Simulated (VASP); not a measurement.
# MoS2 in VASP: single point with PBEsol+D3(BJ)

Aim: the single point of MoS2 with PBEsol+D3(BJ).

All numbers are computed with VASP 6.6.1; they aren't measurements. Logs are shortened: lines on timing, memory, paths and dates and some standing lists are left out, and cuts for length are marked.

## Step 1: The cell of the first run

The cell holds a slab with vacuum, 3 atoms: a = 3.117 Å, b = 3.117 Å, c = 25.049 Å, α = 90.00°, β = 90.00°, γ = 120.00°.

## Step 2: Single point, PBEsol+D3(BJ)

The input, INCAR:

```
SYSTEM = MoS2
  PREC = Accurate
  ENCUT = 400
  EDIFF = 1E-6
  ISMEAR = 0
  SIGMA = 0.04
  LREAL = .FALSE.
  LASPH = .TRUE.
  NELM = 120
  ALGO = Normal
  ISIF = 2
  LWAVE = .FALSE.
  LCHARG = .FALSE.
  LDIPOL = .TRUE.
  IDIPOL = 3
  DIPOL = 0.5 0.5 0.616
  GGA = PS
  IVDW = 12
  NBANDS = 20
  GGA_COMPAT = .FALSE.
  NELMDL = -8
```

The input, KPOINTS:

```
regular mesh
0
G
  12 12 1
  0 0 0
```

The input, POSCAR:

```
MoS2
1.0
    3.1167683036      0.0000000000      0.0000000000
   -1.5583841518      2.6992005287      0.0000000000
    0.0000000000      0.0000000000     25.0491205147
S Mo
2 1
Direct
    0.6666666667      0.3333333333      0.5503706121
    0.6666666667      0.3333333333      0.6789697351
    0.3333333333      0.6666666667      0.6173511370
```

Potentials or basis: VASP PAW PBE potentials, release 64 (S, Mo_sv).

On the command line:

```console
> cat potpaw_PBE.64/S/POTCAR potpaw_PBE.64/Mo_sv/POTCAR > POTCAR
> mpirun -np 1 vasp_std > vasp.out
```

OUTCAR:

```text
SYSTEM = MoS2
   PREC = Accurate
   ENCUT = 400
   EDIFF = 1E-6
   ISMEAR = 0
   LREAL = .FALSE.
   LASPH = .TRUE.
   NELM = 120
   ISIF = 2
   GGA = PS
   IVDW = 12
   NELMDL = -8
 IVDW          = 12

 ion  position               nearest neighbor table
   1  0.667  0.333  0.550-   3 2.46   3 2.46   3 2.46
   2  0.667  0.333  0.679-   3 2.37   3 2.37   3 2.37
   3  0.333  0.667  0.617-   2 2.37   2 2.37   2 2.37   1 2.46   1 2.46   1 2.46

  LATTYP: Found a hexagonal cell.
 ALAT       =     3.1167683036
 C/A-ratio  =     8.0368888781

  Lattice vectors:

 A1 = (   3.1167683036,   0.0000000000,   0.0000000000)
 A2 = (  -1.5583841518,   2.6992005287,   0.0000000000)
 A3 = (   0.0000000000,   0.0000000000,  25.0491205147)

Analysis of symmetry for initial positions (statically):
=====================================================================
 Subroutine PRICEL returns:
 Original cell was already a primitive cell.

 Routine SETGRP: Setting up the symmetry group for a
 hexagonal supercell.

 Subroutine GETGRP returns: Found  6 space group operations
 (whereof  6 operations were pure point group operations)
 out of a pool of 24 trial point group operations.

The static configuration has the point symmetry C_3v.

Analysis of symmetry for dynamics (positions and initial velocities):
=====================================================================
 Subroutine PRICEL returns:
 Original cell was already a primitive cell.

 Routine SETGRP: Setting up the symmetry group for a
 hexagonal supercell.

 Subroutine GETGRP returns: Found  6 space group operations
 (whereof  6 operations were pure point group operations)
 out of a pool of 24 trial point group operations.

The dynamic configuration has the point symmetry C_3v.

 Subroutine INISYM returns: Found  6 space group operations
 (whereof  6 operations are pure point group operations),
 and found     1 'primitive' translations

----------------------------------------------------------------------------------------

                                     Primitive cell

  volume of cell :     210.7328

  direct lattice vectors                    reciprocal lattice vectors
     3.116768304  0.000000000  0.000000000     0.320845152  0.185240035  0.000000000
    -1.558384152  2.699200529  0.000000000     0.000000000  0.370480070  0.000000000
     0.000000000  0.000000000 25.049120515     0.000000000  0.000000000  0.039921561

  length of vectors
     3.116768304  3.116768304 25.049120515     0.370480070  0.370480070  0.039921561

  position of ions in fractional coordinates (direct lattice)
     0.666666667  0.333333333  0.550370612
     0.666666667  0.333333333  0.678969735
     0.333333333  0.666666667  0.617351137

  ion indices of the primitive-cell ions
   primitive index   ion index
                 1           1
                 2           2
                 3           3

----------------------------------------------------------------------------------------

 KPOINTS: regular mesh

Automatic generation of k-mesh.
 Grid dimensions read from file:
 generate k-points for:   12   12    1

 Generating k-lattice:

  Cartesian coordinates                     Fractional coordinates (reciprocal lattice)
     0.026737096  0.015436670  0.000000000     0.083333333  0.000000000  0.000000000
     0.000000000  0.030873339  0.000000000     0.000000000  0.083333333  0.000000000
     0.000000000  0.000000000  0.039921561     0.000000000  0.000000000  1.000000000

  Length of vectors
     0.030873339  0.030873339  0.039921561

  Shift w.r.t. Gamma in fractional coordinates (k-lattice)
     0.000000000  0.000000000  0.000000000

 Subroutine IBZKPT returns following result:
 ===========================================

 Found     19 irreducible k-points:

 Following reciprocal coordinates:
            Coordinates               Weight
  0.000000  0.000000  0.000000      1.000000
  0.083333  0.000000  0.000000      6.000000
  0.166667  0.000000  0.000000      6.000000
  0.250000  0.000000  0.000000      6.000000
  0.333333  0.000000  0.000000      6.000000
  0.416667  0.000000  0.000000      6.000000
[... 11 lines left out ...]
  0.333333  0.250000  0.000000     12.000000
  0.333333  0.333333  0.000000      2.000000
   k-points           NKPTS =     19   k-points in BZ     NKDIM =     19   number of bands    NBANDS=     20
   number of dos      NEDOS =    301   number of ions     NIONS =      3
   total plane-waves  NPLWV =  67200
   dimension x,y,z NGX =    20 NGY =   20 NGZ =  168
   dimension x,y,z NGXF=    40 NGYF=   40 NGZF=  336
   ions per type =               2   1
   NGX,Y,Z   is equivalent  to a cutoff of  10.67, 10.67, 11.15 a.u.
   NGXF,Y,Z  is equivalent  to a cutoff of  21.34, 21.34, 22.30 a.u.
 SYSTEM =  MoS2
   PREC   = accura    normal or accurate (medium, high low for compatibility)
   ISTART =      0    job   : 0-new  1-cont  2-samecut
   ICHARG =      2    charge: 1-file 2-atom 10-const
   ISPIN  =      1    spin polarized calculation?
   LNONCOLLINEAR =      F non collinear calculations
   LSORBIT =      F    spin-orbit coupling
   LASPH  =      T    aspherical Exc in radial PAW
   ENCUT  =  400.0 eV  29.40 Ry    5.42 a.u.   5.08  5.08 40.85*2*pi/ulx,y,z
   NELM   =    120;   NELMIN=  2; NELMDL= -8     # of ELM steps
   EDIFF  = 0.1E-05   stopping-criterion for ELM
   LREAL  =      F    real-space projection
[... 7 lines left out ...]
   TEBEG  =    0.0;   TEEND  =   0.0 temperature during run
   PSTRESS=    0.0 pullay stress
   NELECT =      26.0000    total number of electrons
   NUPDOWN=      -1.0000    fix difference up-down
   EMIN   =  10.00;   EMAX   =-10.00  energy-range for DOS
   EFERMI =   0.00;   METHOD = LEGACY
   ISMEAR =     0;   SIGMA  =   0.04  broadening in eV -4-tet -1-fermi 0-gaus
   EFERMI_NEDOS =   21; number of points for ismear=-14 and -15
   IALGO  =     38    algorithm
   IMIX   =      4    mixing-type and parameters
     AMIX     =   0.40;   BMIX     =  1.00
     AMIX_MAG =   1.60;   BMIX_MAG =  1.00
  volume/ion in A,a.u.               =      70.24       474.03
  Fermi-wavevector in a.u.,A,eV,Ry     =   0.814996  1.540118  9.037231  0.664218
  Thomas-Fermi vector in A             =   1.925003
   LORBIT       =      0    0 simple, 1 ext, 2 COOP (PROOUT), +10 PAW based schemes
   GGA     = PS    functional components
   LHFCALC =     F    Hartree Fock is set to
   AEXX    =    0.0000 exact exchange contribution
   IVDW    =    12    specifies the selected vdW correction
   LEPSILON=     F    determine dielectric tensor
   LRPA    =     F    only Hartree local field effects (RPA)
 non-spin polarized calculation
 Gauss-broadening in eV      SIGMA  =   0.04
  energy-cutoff  :      400.00
  volume of cell :      210.73
 maximum number of plane-waves:      3865
   NGX = 11   NGY = 11   NGZ = 81

 dipolmoment           0.000000      0.000000     -0.005262 electrons x Angstroem

 number of electron      26.0000001 magnetization

 dipolmoment           0.000000      0.000000      0.003709 electrons x Angstroem

 Free energy of the ion-electron system (eV)
  ---------------------------------------------------
  ext. energy  EPLUGINS =         0.00000000
  ---------------------------------------------------
  free energy    TOTEN  =       -23.31691803 eV

  energy without entropy =      -23.31691803  energy(sigma->0) =      -23.31691803

 E-fermi :  -2.3324     XC(G=0):  -3.1593

 val. band max:       -2.6495107326   @ k =   0.3333   0.3333   0.0000
 cond. band min:      -0.9505677098   @ k =   0.1667   0.1667   0.0000
 fundamental gap:      1.6989430228
 Fermi energy:        -2.3324105489

 k-point     1 :       0.0000    0.0000    0.0000
  band No.  band energies     occupation
      1     -63.3677      2.00000
      2     -37.5847      2.00000
      3     -37.2834      2.00000
      4     -37.2834      2.00000
      5     -16.8363      2.00000
      6     -15.6232      2.00000
[... 12 lines left out ...]
     19       2.9338      0.00000
     20       3.3640      0.00000

 k-point     2 :       0.0833    0.0000    0.0000
  band No.  band energies     occupation
      1     -63.3644      2.00000
      2     -37.5787      2.00000
      3     -37.3147      2.00000
      4     -37.2905      2.00000
      5     -16.7253      2.00000
      6     -15.5706      2.00000
[... 12 lines left out ...]
     19       3.0799      0.00000
     20       3.5245      0.00000

 k-point     3 :       0.1667    0.0000    0.0000
  band No.  band energies     occupation
      1     -63.3554      2.00000
      2     -37.5620      2.00000
      3     -37.3996      2.00000
      4     -37.3098      2.00000
      5     -16.4087      2.00000
      6     -15.4198      2.00000
[... 12 lines left out ...]
     19       3.4971      0.00000
     20       3.9558      0.00000

 k-point     4 :       0.2500    0.0000    0.0000
  band No.  band energies     occupation
      1     -63.3431      2.00000
      2     -37.5400      2.00000
      3     -37.5134      2.00000
      4     -37.3362      2.00000
      5     -15.9374      2.00000
      6     -15.1938      2.00000
[... 12 lines left out ...]
     19       4.1398      0.00000
     20       4.6399      0.00000

 k-point     5 :       0.3333    0.0000    0.0000
  band No.  band energies     occupation
      1     -63.3308      2.00000
      2     -37.6270      2.00000
      3     -37.5160      2.00000
      4     -37.3624      2.00000
      5     -15.4081      2.00000
      6     -14.9320      2.00000
[... 12 lines left out ...]
     19       4.8245      0.00000
     20       5.1791      0.00000
[... 238 lines left out ...]
      6     -14.4444      2.00000
[... 12 lines left out ...]
     19       6.3195      0.00000
     20       6.6395      0.00000

 k-point    17 :       0.2500    0.2500    0.0000
  band No.  band energies     occupation
      1     -63.3184      2.00000
      2     -37.6539      2.00000
      3     -37.4931      2.00000
      4     -37.4761      2.00000
      5     -14.8532      2.00000
      6     -14.5662      2.00000
[... 12 lines left out ...]
     19       5.7669      0.00000
     20       6.0934      0.00000

 k-point    18 :       0.3333    0.2500    0.0000
  band No.  band energies     occupation
      1     -63.3139      2.00000
      2     -37.6590      2.00000
      3     -37.5218      2.00000
      4     -37.4847      2.00000
      5     -14.6629      2.00000
      6     -14.3730      2.00000
[... 12 lines left out ...]
     19       5.5785      0.00000
     20       6.6801      0.00000

 k-point    19 :       0.3333    0.3333    0.0000
  band No.  band energies     occupation
      1     -63.3122      2.00000
      2     -37.6229      2.00000
      3     -37.5771      2.00000
      4     -37.4815      2.00000
      5     -14.5974      2.00000
      6     -14.2935      2.00000
[... 12 lines left out ...]
     19       4.7938      0.00000
     20       6.9832      0.00000

------------------------ aborting loop because EDIFF is reached ----------------------------------------

 vacuum level on the upper side and lower side of the slab       (xc-potential included)         0.030        -0.047

 Edisp (eV)   -0.74493

 E8    (eV) :    -0.4884

  FORCE on cell =-STRESS in cart. coord.  units (eV):
  Direction    XX          YY          ZZ          XY          YZ          ZX
  --------------------------------------------------------------------------------------
  -------------------------------------------------------------------------------------
  Total      -0.88502    -0.88502    -2.74371    -0.00000     0.00000    -0.00000
  in kB      -6.72869    -6.72869   -20.86013    -0.00000     0.00000    -0.00000
  external pressure =      -11.44 kB  Pullay stress =        0.00 kB

 VOLUME and BASIS-vectors are now :
 -----------------------------------------------------------------------------
  energy-cutoff  :      400.00
  volume of cell :      210.73
      direct lattice vectors                 reciprocal lattice vectors
     3.116768304  0.000000000  0.000000000     0.320845152  0.185240035  0.000000000
    -1.558384152  2.699200529  0.000000000     0.000000000  0.370480070  0.000000000
     0.000000000  0.000000000 25.049120515     0.000000000  0.000000000  0.039921561

 POSITION                                       TOTAL-FORCE (eV/Angst)
 -----------------------------------------------------------------------------------
      1.55838      0.89973     13.78630        -0.000000     -0.000000      1.735296
      1.55838      0.89973     17.00759        -0.000000      0.000000      0.183311
     -0.00000      1.79947     15.46410         0.000000     -0.000000     -1.918607
 -----------------------------------------------------------------------------------
    total drift:                                0.000001     -0.000001     -0.000075

  FREE ENERGIE OF THE ION-ELECTRON SYSTEM (eV)
  ---------------------------------------------------
  free  energy   TOTEN  =       -24.0618476081 eV

  energy  without entropy=      -24.0618476081  energy(sigma->0) =      -24.06184761

 vacuum level on the upper side and lower side of the slab         3.241         3.162
```

It took 82 s on 1 thread of AMD EPYC 7R43 (Zen 3), shared host; peak memory 0.23 GiB.

Results:

* Free energy: -24.0618 eV
* Largest force: 1.919 eV/Å
* Band gap on the k mesh: 1.70 eV (least direct gap 1.98 eV)
* Dispersion energy per atom: -0.248 eV

Forces on the atoms (eV/Å):
```
S    0.000  0.000  1.735
S    0.000  0.000  0.183
Mo   0.000  0.000 -1.919
```

Levels at points of the mesh, in eV from the valence-band top:
| k point | band 11 | band 12 | band 13 | band 14 | band 15 | band 16 |
| --- | --- | --- | --- | --- | --- | --- |
| (0.00, 0.00, 0.00) | -1.17 | -1.17 | -0.28 | 2.78 | 2.78 | 3.22 |
| (0.50, 0.00, 0.00) | -2.12 | -0.69 | -0.69 | 2.51 | 2.89 | 3.82 |

Caveat: the PAW data sets were made with another functional, which shifts forces and pressure a little.
